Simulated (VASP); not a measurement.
# Si41H16Cl4 in VASP: further runs

Runs on Si41H16Cl4. Level: PBE. Tasks: single point.

Program: VASP 6.6.1. These are calculated values, not measurements. Logs are shortened: lines on timing, memory, paths and dates and some standing lists are left out, and cuts for length are marked.

## 1. The cell of the first run

The cell holds a slab with vacuum, 61 atoms: a = 7.679 Å, b = 15.358 Å, c = 21.256 Å, α = 90.00°, β = 90.00°, γ = 90.00°.

## 2. Single point, PBE

Input file INCAR:

```
SYSTEM = Si41H16Cl4
PREC     = Accurate       ! precision mode
ENCUT    = 520            ! plane-wave cutoff, eV
EDIFF    = 1E-7           ! SCF threshold, eV
ISMEAR   = -1             ! smearing method
SIGMA    = 0.02           ! smearing width, eV
LREAL    = Auto         
LASPH    = .True.         ! aspherical terms in the spheres
NELM     = 60             ! most SCF steps
ALGO     = Normal         ! electronic algorithm
ISIF     = 2              ! what is computed and relaxed
LWAVE    = .False.        ! write WAVECAR
LCHARG   = .False.        ! write CHGCAR
GGA      = PE             ! functional
NBANDS   = 140            ! bands
```

Input file KPOINTS:

```
Automatic mesh
0
Gamma
  1 1 1
  0 0 0
```

Input file POSCAR:

```
Si41H16Cl4
1.0
    7.6791800000      0.0000000000      0.0000000000
    0.0000000000     15.3583590000      0.0000000000
    0.0000000000      0.0000000000     21.2555000000
H Si Cl
16 41 4
Direct
    0.4093926695      0.0000000000      0.0470466468
    0.0906086327      0.0000000000      0.0470466468
    0.9093939718      0.0000000000      0.0470466468
    0.5906099349      0.0000000000      0.0470466468
    0.4093926695      0.2500006674      0.0470466468
    0.0906086327      0.2500006674      0.0470466468
    0.9093939718      0.2500006674      0.0470466468
    0.5906099349      0.2500006674      0.0470466468
    0.4093926695      0.5000013348      0.0470466468
    0.0906086327      0.5000013348      0.0470466468
    0.9093939718      0.5000013348      0.0470466468
    0.5906099349      0.5000013348      0.0470466468
    0.4093926695      0.7500020022      0.0470466468
    0.0906086327      0.7500020022      0.0470466468
    0.9093939718      0.7500020022      0.0470466468
    0.5906099349      0.7500020022      0.0470466468
    0.2500006511      0.0000000000      0.0877655195
    0.7500019533      0.0000000000      0.0877655195
    0.2500006511      0.2500006674      0.0877655195
    0.7500019533      0.2500006674      0.0877655195
    0.2500006511      0.5000013348      0.0877655195
    0.7500019533      0.5000013348      0.0877655195
    0.2500006511      0.7500020022      0.0877655195
    0.7500019533      0.7500020022      0.0877655195
    0.2734536760      0.1275852453      0.1246406812
    0.7582450210      0.1229167778      0.1376961257
    0.2569154519      0.3789988240      0.1420996918
    0.7311327512      0.3781328461      0.1367081461
    0.2593896744      0.6230548459      0.1442450189
    0.7388158632      0.6265578243      0.1505539743
    0.2537250071      0.8780234920      0.1465456000
    0.7543123094      0.8799312479      0.1434546353
    0.0156917796      0.0571805881      0.1587542048
    0.4995976133      0.0953487283      0.1846110418
   -0.0106912457      0.4106363186      0.1829691139
    0.5027750359      0.3847611584      0.1981134295
    0.0067194674      0.6849234349      0.1843099433
    0.5018504580      0.6492425395      0.2073910282
   -0.0008464445      0.8824705817      0.1992049117
    0.5066035697      0.8840788264      0.1990214297
   -0.0052088895     -0.0048442675      0.2659029428
    0.5067337919     -0.0011980447      0.2660723107
   -0.0347302707      0.2233832404      0.2027569335
    0.5067858808      0.2464456001      0.2431935264
   -0.0409028047      0.5417245423      0.2390487168
    0.5356821952      0.5119231814      0.2649714192
   -0.0428691605      0.7761376069      0.2731104890
    0.5381043288      0.7756427624      0.2690315448
    0.2420440724      0.0418794742      0.3373715038
    0.7466291974      0.0313835612      0.3351697208
    0.2362361606      0.0856601933      0.2355437416
    0.7977544477      0.1121669314      0.2439462727
    0.2495188288      0.5675345914      0.2397261885
    0.7842243573      0.5293924956      0.3398179295
    0.2471487841      0.7239770864      0.2691773894
    0.7561354207      0.6496332063      0.2670555856
    0.0078784454      0.2800168950      0.3168121192
   -0.2829078105      0.3623499099      0.3097363035
    0.4267252493      0.2786300281      0.3389852038
    0.1497165062      0.3945017824      0.2904236551
    0.0381811600      0.2938790531      0.4066523959
```

Potentials or basis: VASP PAW PBE potentials, release 64 (H, Si, Cl).

The run is started by

```sh
cat potpaw_PBE.64/H/POTCAR potpaw_PBE.64/Si/POTCAR potpaw_PBE.64/Cl/POTCAR > POTCAR
mpirun -np 1 vasp_gam > vasp.out
```

OUTCAR:

```text
SYSTEM = Si41H16Cl4
   PREC = Accurate
   ENCUT = 520
   EDIFF = 1E-7
   ISMEAR = -1
   LREAL = Auto
   LASPH = .True.
   NELM = 60
   ISIF = 2
   GGA = PE

 ion  position               nearest neighbor table
   1  0.409  0.000  0.047-  17 1.50
   2  0.091  0.000  0.047-  17 1.50
   3  0.909  0.000  0.047-  18 1.50
   4  0.591  0.000  0.047-  18 1.50
   5  0.409  0.250  0.047-  19 1.50
   6  0.091  0.250  0.047-  19 1.50
[... 8 lines left out ...]
  15  0.909  0.750  0.047-  24 1.50
  16  0.591  0.750  0.047-  24 1.50
  17  0.250  0.000  0.088-   1 1.50   2 1.50  25 2.12  31 2.25  33 2.51
[... 6 lines left out ...]
  24  0.750  0.750  0.088-  16 1.50  15 1.50  30 2.32  32 2.32  37 3.02
  25  0.273  0.128  0.125-  19 2.04  17 2.12  34 2.21  33 2.37  51 2.46
  26  0.758  0.123  0.138-  18 2.17  20 2.22  34 2.26  33 2.26  52 2.28  43 2.61
  27  0.257  0.379  0.142-  21 2.19  36 2.23  35 2.28  19 2.29
  28  0.731  0.378  0.137-  22 2.15  36 2.19  20 2.23  35 2.27
  29  0.259  0.623  0.144-  53 2.20  21 2.24  23 2.29  37 2.32  38 2.33  55 3.08
  30  0.739  0.627  0.151-  38 2.21  24 2.32  37 2.36  22 2.36  56 2.51  45 2.85
  31  0.254  0.878  0.147-  40 2.24  17 2.25  39 2.25  23 2.33
  32  0.754  0.880  0.143-  18 2.19  39 2.22  40 2.24  24 2.32
  33  0.016  0.057  0.159-  26 2.26  25 2.37  51 2.39  41 2.47  17 2.51  52 2.61  18 2.69  43 2.75
                            39 2.82
  34  0.500  0.095  0.185-  25 2.21  26 2.26  42 2.28  51 2.30  52 2.63  44 2.63
  35  0.989  0.411  0.183-  28 2.27  27 2.28  45 2.35  60 2.61  43 2.91  22 3.06
  36  0.503  0.385  0.198-  28 2.19  27 2.23  44 2.33  46 2.43
  37  0.007  0.685  0.184-  29 2.32  30 2.36  47 2.38  45 2.51  55 2.65  56 2.66  53 2.85  23 2.95
                            24 3.02  39 3.05
  38  0.502  0.649  0.207-  30 2.21  56 2.33  29 2.33  48 2.36  53 2.41  46 2.45  55 2.62
  39  0.999  0.882  0.199-  32 2.22  41 2.24  31 2.25  47 2.29  33 2.82  37 3.05
  40  0.507  0.884  0.199-  32 2.24  31 2.24  48 2.25  42 2.27
  41  0.995  0.995  0.266-  39 2.24  52 2.40  51 2.41  50 2.47  33 2.47  49 2.54
  42  0.507  0.999  0.266-  40 2.27  34 2.28  50 2.41  51 2.55  49 2.62  52 2.87
  43  0.965  0.223  0.203-  52 2.31  57 2.60  26 2.61  33 2.75  35 2.91  20 2.98  51 3.05
  44  0.507  0.246  0.243-  59 2.18  36 2.33  34 2.63  58 2.79  52 3.04
  45  0.959  0.542  0.239-  53 2.27  35 2.35  56 2.35  37 2.51  54 2.54  30 2.85  60 2.91
  46  0.536  0.512  0.265-  53 2.42  36 2.43  38 2.45  54 2.50  56 2.71  58 2.85
  47  0.957  0.776  0.273-  39 2.29  55 2.37  37 2.38  56 2.48
  48  0.538  0.776  0.269-  40 2.25  38 2.36  55 2.37  56 2.56
  49  0.242  0.042  0.337-  51 2.27  41 2.54  42 2.62
  50  0.747  0.031  0.335-  52 2.34  42 2.41  41 2.47
  51  0.236  0.086  0.236-  49 2.27  34 2.30  33 2.39  41 2.41  25 2.46  42 2.55  43 3.05
  52  0.798  0.112  0.244-  26 2.28  43 2.31  50 2.34  41 2.40  33 2.61  34 2.63  42 2.87  44 3.04

  53  0.250  0.568  0.240-  29 2.20  45 2.27  38 2.41  46 2.42  55 2.48  37 2.85
  54  0.784  0.529  0.340-  56 2.42  46 2.50  45 2.54  58 2.69
  55  0.247  0.724  0.269-  47 2.37  48 2.37  53 2.48  38 2.62  37 2.65  29 3.08
  56  0.756  0.650  0.267-  38 2.33  45 2.35  54 2.42  47 2.48  30 2.51  48 2.56  37 2.66  46 2.71

  57  0.008  0.280  0.317-  61 1.94  60 2.14  58 2.57  43 2.60
  58  0.717  0.362  0.310-  57 2.57  59 2.65  54 2.69  44 2.79  46 2.85
  59  0.427  0.279  0.339-  44 2.18  58 2.65
  60  0.150  0.395  0.290-  57 2.14  35 2.61  45 2.91
  61  0.038  0.294  0.407-  57 1.94

  LATTYP: Found a simple orthorhombic cell.
 ALAT       =     7.6791800000
 B/A-ratio  =     1.9999998698
 C/A-ratio  =     2.7679387643

  Lattice vectors:

 A1 = (   7.6791800000,   0.0000000000,   0.0000000000)
 A2 = (   0.0000000000,  15.3583590000,   0.0000000000)
 A3 = (   0.0000000000,   0.0000000000,  21.2555000000)

Analysis of symmetry for initial positions (statically):
=====================================================================
 Subroutine PRICEL returns:
 Original cell was already a primitive cell.

 Routine SETGRP: Setting up the symmetry group for a
 simple orthorhombic supercell.

 Subroutine GETGRP returns: Found  1 space group operations
 (whereof  1 operations were pure point group operations)
 out of a pool of  8 trial point group operations.

The static configuration has the point symmetry C_1 .

Analysis of symmetry for dynamics (positions and initial velocities):
=====================================================================
 Subroutine PRICEL returns:
[... 175 lines left out ...]
     0.000000000  0.000000000  0.000000000

 Subroutine IBZKPT returns following result:
 ===========================================

 Found      1 irreducible k-points:

 Following reciprocal coordinates:
            Coordinates               Weight
  0.000000  0.000000  0.000000      1.000000
   k-points           NKPTS =      1   k-points in BZ     NKDIM =      1   number of bands    NBANDS=    140
   number of dos      NEDOS =    301   number of ions     NIONS =     61
   total plane-waves  NPLWV = ******
   dimension x,y,z NGX =    60 NGY =  120 NGZ =  160
   dimension x,y,z NGXF=   120 NGYF=  240 NGZF=  320
   ions per type =              16  41   4
   NGX,Y,Z   is equivalent  to a cutoff of  12.99, 12.99, 12.51 a.u.
   NGXF,Y,Z  is equivalent  to a cutoff of  25.98, 25.98, 25.03 a.u.
 SYSTEM =  Si41H16Cl4
   PREC   = accura    normal or accurate (medium, high low for compatibility)
   ISTART =      0    job   : 0-new  1-cont  2-samecut
   ICHARG =      2    charge: 1-file 2-atom 10-const
   ISPIN  =      1    spin polarized calculation?
   LNONCOLLINEAR =      F non collinear calculations
   LSORBIT =      F    spin-orbit coupling
   LASPH  =      T    aspherical Exc in radial PAW
   ENCUT  =  520.0 eV  38.22 Ry    6.18 a.u.  14.28 28.56 39.52*2*pi/ulx,y,z
   NELM   =     60;   NELMIN=  2; NELMDL= -5     # of ELM steps
   EDIFF  = 0.1E-06   stopping-criterion for ELM
   LREAL  =      T    real-space projection
   EDIFFG = 0.1E-05   stopping-criterion for IOM
   NSW    =      0    number of steps for IOM
   IBRION =     -1    ionic relax: 0-MD 1-quasi-New 2-CG
   NFREE  =      0    steps in history (QN), initial steepest desc. (CG)
   ISIF   =      2    stress and relaxation
   ISYM   =      2    0-nonsym 1-usesym 2-fastsym
   POTIM  = 0.5000    time-step for ionic-motion
   TEBEG  =    0.0;   TEEND  =   0.0 temperature during run
   PSTRESS=    0.0 pullay stress
   NELECT =     208.0000    total number of electrons
   NUPDOWN=      -1.0000    fix difference up-down
   EMIN   =  10.00;   EMAX   =-10.00  energy-range for DOS
   EFERMI =   0.00;   METHOD = LEGACY
   ISMEAR =    -1;   SIGMA  =   0.02  broadening in eV -4-tet -1-fermi 0-gaus
   EFERMI_NEDOS =   21; number of points for ismear=-14 and -15
   IALGO  =     38    algorithm
   IMIX   =      4    mixing-type and parameters
     AMIX     =   0.40;   BMIX     =  1.00
     AMIX_MAG =   1.60;   BMIX_MAG =  1.00
  volume/ion in A,a.u.               =      41.10       277.33
  Fermi-wavevector in a.u.,A,eV,Ry     =   0.714034  1.349329  6.936858  0.509845
  Thomas-Fermi vector in A             =   1.801828
   LORBIT       =      0    0 simple, 1 ext, 2 COOP (PROOUT), +10 PAW based schemes
   GGA     = PE    functional components
   LHFCALC =     F    Hartree Fock is set to
   AEXX    =    0.0000 exact exchange contribution
   IVDW    =     0    specifies the selected vdW correction
   LEPSILON=     F    determine dielectric tensor
   LRPA    =     F    only Hartree local field effects (RPA)
 non-spin polarized calculation
  energy-cutoff  :      520.00
  volume of cell :     2506.87
 maximum number of plane-waves:     33790
 NGX is ok and might be reduce to    60

 number of electron     208.0000006 magnetization

 Free energy of the ion-electron system (eV)
  ---------------------------------------------------
  ext. energy  EPLUGINS =         0.00000000
  ---------------------------------------------------
  free energy    TOTEN  =      -253.96780480 eV

  energy without entropy =     -253.96221167  energy(sigma->0) =     -253.96500824

 E-fermi :  -0.6295     XC(G=0):  -4.0404

 val. band max:       -0.7159400614   @ k =   0.0000   0.0000   0.0000
 cond. band min:      -0.5430872690   @ k =   0.0000   0.0000   0.0000
 fundamental gap:      0.1728527924
 Fermi energy:        -0.6295228430

 k-point     1 :       0.0000    0.0000    0.0000
  band No.  band energies     occupation
      1     -18.3538      2.00000
      2     -17.5121      2.00000
      3     -17.1030      2.00000
      4     -16.2183      2.00000
      5     -14.2664      2.00000
      6     -13.8987      2.00000
[... 108 lines left out ...]
    115       0.5536      0.00000
    116       0.6541      0.00000
 [bands above 116 left out]

------------------------ aborting loop because EDIFF is reached ----------------------------------------

  FORCE on cell =-STRESS in cart. coord.  units (eV):
  Direction    XX          YY          ZZ          XY          YZ          ZX
  --------------------------------------------------------------------------------------
  -------------------------------------------------------------------------------------
  Total      108.0152689     54.7301405     54.8629369      5.9947281     -8.6706326     -1.3779479
  in kB       69.0342714     34.9789008     35.0637731      3.8313258     -5.5415388     -0.8806684
  external PRESSURE =      46.3589817 kB  Pullay stress =       0.0000000 kB

 VOLUME and BASIS-vectors are now :
 -----------------------------------------------------------------------------
  energy-cutoff  :      520.00
  volume of cell :     2506.87
      direct lattice vectors                 reciprocal lattice vectors
     7.679180000  0.000000000  0.000000000     0.130222237  0.000000000  0.000000000
     0.000000000 15.358359000  0.000000000     0.000000000  0.065111123  0.000000000
     0.000000000  0.000000000 21.255500000     0.000000000  0.000000000  0.047046647

 POSITION                                       TOTAL-FORCE (eV/Angst)
 -----------------------------------------------------------------------------------
      3.14380      0.00000      1.00000        -0.006221     -0.193827     -0.468197
      0.69580      0.00000      1.00000         0.645269     -0.187626     -0.452354
      6.98340      0.00000      1.00000        -0.674317     -0.045486     -0.347082
      4.53540      0.00000      1.00000         0.120790     -0.033614     -0.321685
      3.14380      3.83960      1.00000        -0.501252      0.098661     -0.223272
      0.69580      3.83960      1.00000         0.703736     -0.068549     -0.103213
[... 53 lines left out ...]
      1.14970      6.05890      6.17310        -0.008224      0.582446      0.119670
      0.29320      4.51350      8.64360         0.005259     -0.115339      3.228902
 -----------------------------------------------------------------------------------
    total drift:                                0.004688      0.005908     -0.007276

  FREE ENERGIE OF THE ION-ELECTRON SYSTEM (eV)
  ---------------------------------------------------
  free  energy   TOTEN  =      -253.9678048031 eV

  energy  without entropy=     -253.9622116676  energy(sigma->0) =     -253.96500824
```

It took 23 min on 1 thread of Intel Xeon Platinum 8375C at 2.90GHz (Ice Lake), shared host; peak memory 1.9 GiB.

Results:

- Free energy: -253.9678 eV
- Largest force: 4.357 eV/Å

Forces in eV/Å, atoms in the order of the input:
```
H   -0.006 -0.194 -0.468
H    0.645 -0.188 -0.452
H   -0.674 -0.045 -0.347
H    0.121 -0.034 -0.322
H   -0.501  0.099 -0.223
H    0.704 -0.069 -0.103
H   -0.733 -0.042 -0.079
H    0.587 -0.146 -0.143
H   -0.808  0.249 -0.099
H    0.915  0.079 -0.127
H   -0.811  0.132  0.136
H    0.789  0.318 -0.046
H   -0.438  0.177 -0.203
H    0.747 -0.162  0.114
H   -0.763 -0.066  0.008
H    0.420  0.089 -0.228
Si  -0.473 -1.888 -2.628
Si   0.234 -0.551 -2.545
Si  -0.532  3.638 -2.336
Si   0.264  0.259 -1.623
Si  -0.062  0.546 -2.505
Si  -0.081  2.049 -1.706
Si   0.343  0.308 -0.870
Si  -0.097 -0.266 -0.809
Si  -0.179 -1.252  2.942
Si  -0.456  0.719  0.386
Si  -0.810 -0.861  0.434
Si   0.676 -1.503  0.779
Si   0.197  1.101 -1.532
Si   0.336  0.024 -1.257
Si   0.098 -0.902 -0.061
Si  -0.128 -1.260 -0.001
Si  -0.132 -0.351  0.521
Si   1.210  1.285  0.346
Si   0.126 -0.686  1.034
Si  -0.526  0.556  1.368
Si  -0.138 -0.259  0.379
Si  -0.146 -0.194 -0.454
Si   0.198 -0.365  0.233
Si  -0.046 -0.029  0.358
Si   0.199 -0.048  1.270
Si  -0.598  0.145  0.912
Si   1.067  0.224  0.813
Si   0.161 -0.807  1.050
Si  -0.092 -0.300 -0.095
Si  -0.677  0.488  0.122
Si   0.721 -1.349  0.676
Si  -0.978 -1.366  0.942
Si   0.071 -0.348 -0.741
Si   0.303  0.428 -0.472
Si  -0.756  1.777  1.471
Si  -0.356  0.587  1.170
Si   0.829  0.083  3.265
Si  -0.307  0.506 -0.929
Si  -0.157 -0.579  0.473
Si   0.218  1.628  1.558
Si  -1.009  0.195 -2.696
Cl   2.490 -0.492  0.223
Cl  -1.196 -1.559 -0.227
Cl  -0.008  0.582  0.120
Cl   0.005 -0.115  3.229
```

Levels at points of the mesh, in eV from the Fermi level:
```csv
k point,band 102,band 103,band 104,band 105,band 106,band 107
"(0.00, 0.00, 0.00)",-0.44,-0.33,-0.09,0.09,0.23,0.42
```

Caveat: the k points lie up to 0.82 Å⁻¹ apart, too coarse for converged energies, forces and pressures; there is no dipole correction, which matters where the two faces differ.

[end of part 1 of 2]
